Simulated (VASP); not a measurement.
Co: single point with PBE

Crystal: Co.

```
CELL_PARAMETERS angstrom
2.45839 0.00000 0.00000
-1.22920 2.12903 0.00000
0.00000 0.00000 3.96069
ATOMIC_POSITIONS crystal
Co 0.33333 0.66667 0.25000
Co 0.66667 0.33333 0.75000
```

```json
{
 "Program": "VASP 6.6.1",
 "Task": "single point",
 "Functional": "PBE",
 "Potentials or basis": "VASP PAW PBE potentials, release 64 (Co)",
 "Cutoff": "600 eV",
 "k mesh": "8 × 8 × 4",
 "Occupations": "fermi-dirac, width 0.1 eV",
 "Spin": "no spin polarisation"
}
```

- Pressure: -0.9 GPa
- Band gap on the k mesh: zero (bands 9 and 10 overlap by 1.53 eV)

Stress tensor (GPa, compression positive):
```
-0.71  0.00  0.00
 0.00 -0.71  0.00
 0.00  0.00 -1.18
```

Levels at points of the mesh, in eV from the Fermi level:
```csv
k point,band 6,band 7,band 8,band 9,band 10,band 11,band 12,band 13
"(0.00, 0.00, 0.00)",-1.51,-1.51,-1.13,-1.13,-0.03,0.11,0.11,7.31
"(0.50, 0.00, 0.00)",-1.85,-1.46,0.25,0.38,0.42,1.98,4.00,10.31
"(0.00, 0.00, 0.50)",-1.95,-1.95,-1.95,-0.23,-0.23,-0.23,-0.23,15.88
"(0.50, 0.00, 0.50)",-1.00,-0.34,-0.34,0.35,0.35,1.93,1.93,8.12
```

Run time: 7.3 s on 1 thread of AMD EPYC 9R45 96-Core Processor (Zen 5), on a shared host, peak memory 0.11 GiB.

Caveat: the k points lie up to 0.40 Å⁻¹ apart, too coarse for converged energies and pressures of a metal; the run has no spin polarisation. Spin polarisation is off, so any magnetic state and its effect on volume and gap are missing.
